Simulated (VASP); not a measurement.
# RaBr2 (R-3m) in VASP: further runs

The runs below take RaBr2 through single point, relaxation of shape and atoms at fixed volume, with PBEsol.

Program: VASP 6.6.1. These are calculated values, not measurements. Logs are shortened: lines on timing, memory, paths and dates and some standing lists are left out, and cuts for length are marked.

**1. The cell of the first run**

The structure is trigonal, space group R-3m (No. 166). The conventional cell has a = 5.066 Å, b = 5.066 Å, c = 24.520 Å, α = 90.00°, β = 90.00°, γ = 120.00°. Within 4.3 Å of Ra (site symmetry -3m) lie 6 Br at 3.28 Å. Br (site symmetry 3m) has 3 Ra at 3.28 Å and 3 Br at 4.18 Å within 4.3 Å.

**2. Single point, PBEsol**

Input file INCAR:

```
SYSTEM = RaBr2
PREC = Accurate
ENCUT = 520
EDIFF = 1E-7
ISMEAR = 0
SIGMA = 0.05
LREAL = .False.
LASPH = .True.
NELM = 100
ALGO = Normal
ISIF = 2
LWAVE = .False.
LCHARG = .False.
GGA = PS
NBANDS = 19
```

Input file KPOINTS:

```
regular mesh
0
Gamma
  6 6 6
  0 0 0
```

Input file POSCAR:

```
RaBr2
1.0
    2.5329851870      1.4624196796      8.1733337987
   -2.5329851870      1.4624196796      8.1733337987
    0.0000000000     -2.9248393592      8.1733337987
Ra Br
1 2
Direct
    0.0000000000      0.0000000000      0.0000000000
    0.2724972938      0.2724972938      0.2724972938
    0.7275027062      0.7275027062      0.7275027062
```

Potentials or basis: VASP PAW PBE potentials, release 64 (Ra_sv, Br).

Started as:

```bash
$ cat potpaw_PBE.64/Ra_sv/POTCAR potpaw_PBE.64/Br/POTCAR > POTCAR
$ mpirun -np 1 vasp_std > vasp.out
```

OUTCAR:

```text
SYSTEM = RaBr2
   PREC = Accurate
   ENCUT = 520
   EDIFF = 1E-7
   ISMEAR = 0
   LREAL = .False.
   LASPH = .True.
   NELM = 100
   ISIF = 2
   GGA = PS

 ion  position               nearest neighbor table
   1  0.000  0.000  0.000-
   2  0.272  0.272  0.272-
   3  0.728  0.728  0.728-

  LATTYP: Found a trigonal (rhomboedric) cell.
 ALAT       =     8.6809026410
 COS(alpha) =     0.8297192616

  Lattice vectors:

 A1 = (   2.5329851870,   1.4624196796,   8.1733337987)
 A2 = (  -2.5329851870,   1.4624196796,   8.1733337987)
 A3 = (   0.0000000000,  -2.9248393592,   8.1733337987)

Analysis of symmetry for initial positions (statically):
=====================================================================
 Subroutine PRICEL returns:
 Original cell was already a primitive cell.

 Routine SETGRP: Setting up the symmetry group for a
 trigonal (rhombohedral) supercell.

 Subroutine GETGRP returns: Found 12 space group operations
 (whereof 12 operations were pure point group operations)
 out of a pool of 12 trial point group operations.

The static configuration has the point symmetry D_3d.

Analysis of symmetry for dynamics (positions and initial velocities):
=====================================================================
 Subroutine PRICEL returns:
 Original cell was already a primitive cell.

 Routine SETGRP: Setting up the symmetry group for a
 trigonal (rhombohedral) supercell.

 Subroutine GETGRP returns: Found 12 space group operations
 (whereof 12 operations were pure point group operations)
 out of a pool of 12 trial point group operations.

The dynamic configuration has the point symmetry D_3d.

 Subroutine INISYM returns: Found 12 space group operations
 (whereof 12 operations are pure point group operations),
 and found     1 'primitive' translations

----------------------------------------------------------------------------------------

                                     Primitive cell

  volume of cell :     181.6583

  direct lattice vectors                    reciprocal lattice vectors
     2.532985187  1.462419680  8.173333799     0.197395548  0.113966373  0.040783032
    -2.532985187  1.462419680  8.173333799    -0.197395548  0.113966373  0.040783032
     0.000000000 -2.924839359  8.173333799     0.000000000 -0.227932746  0.040783032

  length of vectors
     8.680902641  8.680902641  8.680902641     0.231552569  0.231552569  0.231552569

  position of ions in fractional coordinates (direct lattice)
     0.000000000  0.000000000  0.000000000
     0.272497294  0.272497294  0.272497294
     0.727502706  0.727502706  0.727502706

  ion indices of the primitive-cell ions
   primitive index   ion index
                 1           1
                 2           2
                 3           3

----------------------------------------------------------------------------------------

 KPOINTS: regular mesh

Automatic generation of k-mesh.
 Grid dimensions read from file:
 generate k-points for:    6    6    6

 Generating k-lattice:

  Cartesian coordinates                     Fractional coordinates (reciprocal lattice)
     0.032899258  0.018994395  0.006797172     0.166666667 -0.000000000  0.000000000
    -0.032899258  0.018994395  0.006797172    -0.000000000  0.166666667  0.000000000
     0.000000000 -0.037988791  0.006797172     0.000000000  0.000000000  0.166666667

  Length of vectors
     0.038592095  0.038592095  0.038592095

  Shift w.r.t. Gamma in fractional coordinates (k-lattice)
     0.000000000  0.000000000  0.000000000

 Subroutine IBZKPT returns following result:
 ===========================================

 Found     32 irreducible k-points:

 Following reciprocal coordinates:
            Coordinates               Weight
  0.000000  0.000000  0.000000      1.000000
  0.166667 -0.000000  0.000000      6.000000
  0.333333 -0.000000  0.000000      6.000000
  0.500000  0.000000  0.000000      3.000000
  0.166667  0.166667  0.000000      6.000000
  0.333333  0.166667  0.000000     12.000000
[... 16 lines left out ...]
[... 42 lines left out ...]
  ---------------------------------------------------
  ext. energy  EPLUGINS =         0.00000000
  ---------------------------------------------------
  free energy    TOTEN  =       -11.45665877 eV

  energy without entropy =      -11.45665877  energy(sigma->0) =      -11.45665877

 E-fermi :  -2.3191     XC(G=0):  -5.9668

 val. band max:       -2.6438351964   @ k =  -0.1667   0.1667   0.0000
 cond. band min:       1.8802941563   @ k =   0.0000   0.0000   0.0000
 fundamental gap:      4.5241293528
 Fermi energy:        -2.3191458735

 k-point     1 :       0.0000    0.0000    0.0000
  band No.  band energies     occupation
      1     -29.8854      2.00000
      2     -15.0297      2.00000
      3     -15.0268      2.00000
      4     -11.6100      2.00000
      5     -11.6100      2.00000
      6     -11.4542      2.00000
[... 11 lines left out ...]
     18       5.6571      0.00000
     19       5.6582      0.00000

 k-point     2 :       0.1667   -0.0000    0.0000
  band No.  band energies     occupation
      1     -29.8835      2.00000
      2     -15.0726      2.00000
      3     -15.0102      2.00000
      4     -11.6317      2.00000
      5     -11.5757      2.00000
      6     -11.4959      2.00000
[... 11 lines left out ...]
     18       5.5892      0.00000
     19       5.7321      0.00000

 k-point     3 :       0.3333   -0.0000    0.0000
  band No.  band energies     occupation
      1     -29.8798      2.00000
      2     -15.1597      2.00000
      3     -14.9699      2.00000
      4     -11.6840      2.00000
      5     -11.6743      2.00000
      6     -11.4034      2.00000
[... 11 lines left out ...]
     18       5.6366      0.00000
     19       5.7349      0.00000

 k-point     4 :       0.5000    0.0000    0.0000
  band No.  band energies     occupation
      1     -29.8779      2.00000
      2     -15.2013      2.00000
      3     -14.9490      2.00000
      4     -11.7512      2.00000
      5     -11.6953      2.00000
      6     -11.3447      2.00000
[... 407 lines left out ...]
     18       5.5025      0.00000
     19       5.9816      0.00000

 k-point    23 :       0.5000    0.5000    0.1667
  band No.  band energies     occupation
      1     -29.8798      2.00000
      2     -15.1597      2.00000
      3     -14.9699      2.00000
      4     -11.6840      2.00000
      5     -11.6744      2.00000
      6     -11.4033      2.00000
[... 11 lines left out ...]
     18       5.6116      0.00000
     19       5.7124      0.00000

 k-point    24 :      -0.3333    0.5000    0.1667
  band No.  band energies     occupation
      1     -29.8779      2.00000
      2     -15.1620      2.00000
      3     -14.9951      2.00000
      4     -11.7409      2.00000
      5     -11.6247      2.00000
      6     -11.4215      2.00000
[... 11 lines left out ...]
     18       5.7399      0.00000
     19       5.8318      0.00000

 [... further k-points ...]

------------------------ aborting loop because EDIFF is reached ----------------------------------------

  FORCE on cell =-STRESS in cart. coord.  units (eV):
  Direction    XX          YY          ZZ          XY          YZ          ZX
  --------------------------------------------------------------------------------------
  -------------------------------------------------------------------------------------
  Total       -0.0509990     -0.0509990     -0.0521885      0.0000000      0.0000000      0.0000000
  in kB       -0.4497978     -0.4497978     -0.4602891      0.0000000      0.0000000      0.0000000
  external PRESSURE =      -0.4532949 kB  Pullay stress =       0.0000000 kB

 VOLUME and BASIS-vectors are now :
 -----------------------------------------------------------------------------
  energy-cutoff  :      520.00
  volume of cell :      181.66
      direct lattice vectors                 reciprocal lattice vectors
     2.532985187  1.462419680  8.173333799     0.197395548  0.113966373  0.040783032
    -2.532985187  1.462419680  8.173333799    -0.197395548  0.113966373  0.040783032
     0.000000000 -2.924839359  8.173333799     0.000000000 -0.227932746  0.040783032

 POSITION                                       TOTAL-FORCE (eV/Angst)
 -----------------------------------------------------------------------------------
      0.00000      0.00000      0.00000         0.000000      0.000000      0.000000
      0.00000      0.00000      6.68163         0.000000     -0.000000     -0.005283
      0.00000      0.00000     17.83837         0.000000     -0.000000      0.005283
 -----------------------------------------------------------------------------------
    total drift:                               -0.000000     -0.000000      0.000000

  FREE ENERGIE OF THE ION-ELECTRON SYSTEM (eV)
  ---------------------------------------------------
  free  energy   TOTEN  =       -11.4566587673 eV

  energy  without entropy=      -11.4566587673  energy(sigma->0) =      -11.45665877
```

Run time: 4.3 min. Hardware: 1 thread of Intel Xeon 6975P-C (Granite Rapids), shared host; peak memory 0.74 GiB.

What came out:

```
Free energy            : -11.4567 eV
Pressure               : 0.0 GPa
Largest force          : 0.005 eV/Å
Band gap on the k mesh : 4.52 eV (least direct gap 4.60 eV)
```

Forces in eV/Å, atoms in the order of the input:
```
Ra   0.000  0.000  0.000
Br   0.000  0.000 -0.005
Br   0.000  0.000  0.005
```

Levels at points of the mesh, in eV from the valence-band top:
```csv
k point,band 9,band 10,band 11,band 12,band 13,band 14,band 15,band 16
"(0.00, 0.00, 0.00)",-1.01,-0.12,-0.12,-0.07,4.52,6.01,6.01,7.00
"(0.50, 0.00, 0.00)",-0.40,-0.31,-0.26,-0.13,5.46,6.50,7.18,7.22
"(0.50, 0.50, 0.00)",-0.42,-0.27,-0.26,-0.11,5.42,6.39,7.05,7.35
"(0.50, 0.50, 0.50)",-0.99,-0.17,-0.12,-0.12,5.00,6.03,6.03,6.27
```

Caveat: the PAW data sets were made with another functional, which shifts forces and pressure a little; spin-orbit coupling is left out, which moves the levels of the heavy elements. A k mesh can miss the band edges.

**3. Relaxation of shape and atoms at fixed volume, PBEsol**

Input file INCAR:

```
SYSTEM = RaBr2
  PREC = Accurate
  ENCUT = 600
  EDIFF = 1E-7
  ISMEAR = 0
  SIGMA = 0.05
  LREAL = .False.
  LASPH = .True.
  NELM = 100
  ALGO = Normal
  ISIF = 4
  LWAVE = .False.
  LCHARG = .False.
  GGA = PS
  IBRION = 2
  NSW = 60
  EDIFFG = -0.01
```

Input file KPOINTS:

```
Automatic mesh
0
Gamma
  6 6 6
  0 0 0
```

POSCAR is that of step 2.

Potentials or basis: VASP PAW PBE potentials, release 64 (Ra_sv, Br).

Started as:

```bash
$ cat potpaw_PBE.64/Ra_sv/POTCAR potpaw_PBE.64/Br/POTCAR > POTCAR
$ mpirun -np 1 vasp_std > vasp.out
```

It took 3.7 min on 1 thread of Intel Xeon 6975P-C (Granite Rapids), shared host; peak memory 0.74 GiB.

Results (log left out):

```yaml
Free_energy: -11.4564 eV
Pressure_after_relaxing: 0.0 GPa
Largest_force_after_relaxing: 0.005 eV/Å
Band_gap_on_the_k_mesh: 4.52 eV (least direct gap 4.60 eV)
```

Forces on the atoms (eV/Å):
```
Ra   0.000  0.000  0.000
Br   0.000  0.000 -0.005
Br   0.000  0.000  0.005
```

Final structure:
```xyz
3
Lattice="2.5330 1.4624 8.1733 -2.5330 1.4624 8.1733 0.0000 -2.9248 8.1733" Properties=species:S:1:pos:R:3 pbc="T T T"
Ra    0.0000    0.0000    0.0000
Br    0.0000    0.0000    6.6816
Br    0.0000    0.0000   17.8384
```

Levels at points of the mesh, in eV from the valence-band top:
| k point | band 10 | band 11 | band 12 | band 13 | band 14 | band 15 |
| --- | --- | --- | --- | --- | --- | --- |
| (0.00, 0.00, 0.00) | -0.12 | -0.12 | -0.07 | 4.52 | 6.01 | 6.01 |
| (0.50, 0.00, 0.00) | -0.31 | -0.26 | -0.13 | 5.46 | 6.50 | 7.18 |
| (0.50, 0.50, 0.00) | -0.27 | -0.26 | -0.11 | 5.42 | 6.39 | 7.05 |
| (0.50, 0.50, 0.50) | -0.17 | -0.12 | -0.12 | 5.00 | 6.03 | 6.03 |

Caveat: the relaxation stopped at its first step, so nothing moved; the PAW data sets were made with another functional, which shifts forces and pressure a little; spin-orbit coupling is left out, which moves the levels of the heavy elements. A k mesh can miss the band edges.

**4. Single point, PBEsol**

This run uses another cell than the first one, of 60.80 Å³/atom.

Input file INCAR:

```
  PREC = Accurate
  ENCUT = 520
  EDIFF = 1E-6
  ISMEAR = 0
  SIGMA = 0.05
  LREAL = F
  LASPH = T
  NELM = 100
  ALGO = Normal
  ISIF = 2
  LWAVE = F
  LCHARG = T
  GGA = PS
  LELF = T
  LVHAR = T
  NBANDS = 19
```

Input file KPOINTS:

```
regular mesh
0
Gamma
  4 4 4
```

Input file POSCAR:

```
RaBr2
1.0
    2.5920158262      1.4965010350      7.8366400563
   -2.5920158262      1.4965010350      7.8366400563
    0.0000000000     -2.9930020700      7.8366400563
Ra Br
1 2
Direct
    0.0000000000      0.0000000000      0.0000000000
    0.2520000000      0.2520000000      0.2520000000
    0.7480000000      0.7480000000      0.7480000000
```

Started as:

```bash
$ cat potpaw_PBE.64/Ra_sv/POTCAR potpaw_PBE.64/Br/POTCAR > POTCAR
$ mpirun -np 1 vasp_std > vasp.out
```

Wall time 85 s (1 thread of Intel Xeon 6975P-C (Granite Rapids), shared host); peak memory 0.54 GiB.

The run converged. Its results:

```yaml
Free_energy: -10.9890 eV
Pressure: -2.8 GPa
Largest_force: 0.883 eV/Å
Band_gap_on_the_k_mesh: 3.86 eV
```

Forces in eV/Å, atoms in the order of the input:
```
Ra   0.000  0.000  0.000
Br   0.000  0.000  0.883
Br   0.000  0.000 -0.883
```

Stress tensor (GPa, compression positive):
```
-2.57  0.00  0.00
 0.00 -2.57  0.00
 0.00  0.00 -3.13
```

Levels at points of the mesh, in eV from the valence-band top:
```tsv
k point	band 8	band 9	band 10	band 11	band 12	band 13	band 14	band 15	band 16	band 17
(0.00, 0.00, 0.00)	-0.52	-0.52	-0.11	-0.11	0.00	3.86	5.60	5.60	5.80	6.49
(0.50, 0.00, 0.00)	-0.47	-0.43	-0.38	-0.19	-0.19	4.84	5.97	6.63	6.69	7.04
(0.50, 0.50, 0.00)	-0.44	-0.42	-0.27	-0.24	-0.15	4.74	6.06	6.40	6.53	7.05
(0.50, 0.50, 0.50)	-0.49	-0.49	-0.26	-0.14	-0.14	4.45	5.63	5.64	5.64	5.98
```

Caveat: the PAW data sets were made with another functional, which shifts forces and pressure a little; spin-orbit coupling is left out, which moves the levels of the heavy elements.

**5. Relaxation of shape and atoms at fixed volume, PBEsol (61.17 Å³/atom)**

This run uses another cell than the first one, of 61.17 Å³/atom.

Input file INCAR:

```
PREC     = Accurate       # precision mode
ENCUT    = 500            # plane-wave cutoff, eV
EDIFF    = 1E-7           # SCF threshold, eV
ISMEAR   = 0              # smearing method
SIGMA    = 0.05           # smearing width, eV
LREAL    = F              # projectors in reciprocal space
LASPH    = T              # aspherical terms in the spheres
NELM     = 120            # most SCF steps
ALGO     = Normal         # electronic algorithm
ISIF     = 4              # what is computed and relaxed
LWAVE    = F              # write WAVECAR
LCHARG   = F              # write CHGCAR
GGA      = PS             # functional
IBRION   = 2              # ionic algorithm
NSW      = 60             # ionic steps
EDIFFG   = -0.01          # ionic threshold
GGA_COMPAT= F            
NELMIN   = 4
```

Input file KPOINTS:

```
regular mesh
0
Gamma
  6 6 6
```

Input file POSCAR:

```
RaBr2
1.0
    2.5440905304      1.4688313525      8.1847046270
   -2.5440905304      1.4688313525      8.1847046270
    0.0000000000     -2.9376627051      8.1847046270
Ra Br
1 2
Direct
    0.0000000000      0.0000000000      0.0000000000
    0.2719132983      0.2719132983      0.2719132983
    0.7280867017      0.7280867017      0.7280867017
```

Started as:

```bash
$ cat potpaw_PBE.64/Ra_sv/POTCAR potpaw_PBE.64/Br/POTCAR > POTCAR
$ mpirun -np 1 vasp_std > vasp.out
```

Run time: 27 min. Hardware: 1 thread of Intel Xeon 8259CL, shared host; peak memory 0.7 GiB.

Results (log left out):

```
Free energy                  : -11.4559 eV
Energy gained by relaxing    : 0.8 meV/atom
Ionic steps                  : 5
Pressure after relaxing      : -0.1 GPa
Largest force after relaxing : 0.007 eV/Å
Band gap on the k mesh       : 4.54 eV (least direct gap 4.61 eV)
```

Forces in eV/Å, atoms in the order of the input:
```
Ra   0.000  0.000  0.000
Br   0.000  0.000  0.007
Br   0.000  0.000 -0.007
```

Step by step:
| step | energy change (eV) | largest force (eV/Å) | pressure (GPa) | volume (Å³) |
| --- | --- | --- | --- | --- |
| 1 | 0.0000 | 0.0612 | -0.31 | 183.51 |
| 2 | -0.0005 | 0.0544 | -0.28 | 183.51 |
| 3 | -0.0018 | 0.0337 | -0.18 | 183.51 |
| 4 | -0.0021 | 0.0095 | 0.02 | 183.51 |
| 5 | -0.0023 | 0.0072 | -0.06 | 183.51 |

Final structure:
```yaml
crystal:
  lattice:
    - [2.52896, 1.46009, 8.28295]
    - [-2.52896, 1.46009, 8.28295]
    - [0.00000, -2.92019, 8.28295]
  atoms:
    - { symbol: Ra, position: [0.00000, 0.00000, 0.00000] }
    - { symbol: Br, position: [0.27284, 0.27284, 0.27284] }
    - { symbol: Br, position: [0.72716, 0.72716, 0.72716] }
```

Levels at points of the mesh, in eV from the valence-band top:
```csv
k point,band 9,band 10,band 11,band 12,band 13,band 14,band 15,band 16
"(0.00, 0.00, 0.00)",-1.00,-0.12,-0.12,-0.08,4.54,6.02,6.02,6.98
"(0.50, 0.00, 0.00)",-0.39,-0.31,-0.26,-0.13,5.45,6.53,7.19,7.22
"(0.50, 0.50, 0.00)",-0.41,-0.27,-0.26,-0.11,5.41,6.42,7.06,7.34
"(0.50, 0.50, 0.50)",-1.00,-0.16,-0.12,-0.12,4.98,6.03,6.03,6.27
```

Caveat: the PAW data sets were made with another functional, which shifts forces and pressure a little; spin-orbit coupling is left out, which moves the levels of the heavy elements.

**6. Summary**

| task | cell | k mesh | cutoff (eV) | gap on the mesh (eV) | pressure (GPa) | largest force (eV/Å) |
| --- | --- | --- | --- | --- | --- | --- |
| single point | a = 8.681 Å, angles 33.9°, 3 atoms, atomic positions A | 6 × 6 × 6 | 520 | 4.52 | 0.0 | 0.01 |
| relaxation of shape and atoms at fixed volume | relaxed from a = 8.681 Å, angles 33.9°, 3 atoms, atomic positions A | 6 × 6 × 6 | 600 | 4.52 | 0.0 | 0.01 |
| single point | a = 8.389 Å, angles 36.0°, 3 atoms, atomic positions B | 4 × 4 × 4 | 520 | 3.86 | -2.8 | 0.88 |
| relaxation of shape and atoms at fixed volume | relaxed from a = 8.696 Å, angles 34.0°, 3 atoms, atomic positions C | 6 × 6 × 6 | 500 | 4.54 | -0.1 | 0.01 |

Alike in all rows: level PBEsol; potentials or basis VASP PAW PBE potentials, release 64 (Ra_sv, Br); no spin polarisation; smearing gaussian 0.05 eV.

Caveats: the PAW data sets were made with another functional, which shifts forces and pressure a little; spin-orbit coupling is left out, which moves the levels of the heavy elements; the relaxation stopped at its first step, so nothing moved (at least some runs).

Total energies depend on the potentials used, so only differences within one code and one set of settings carry meaning.
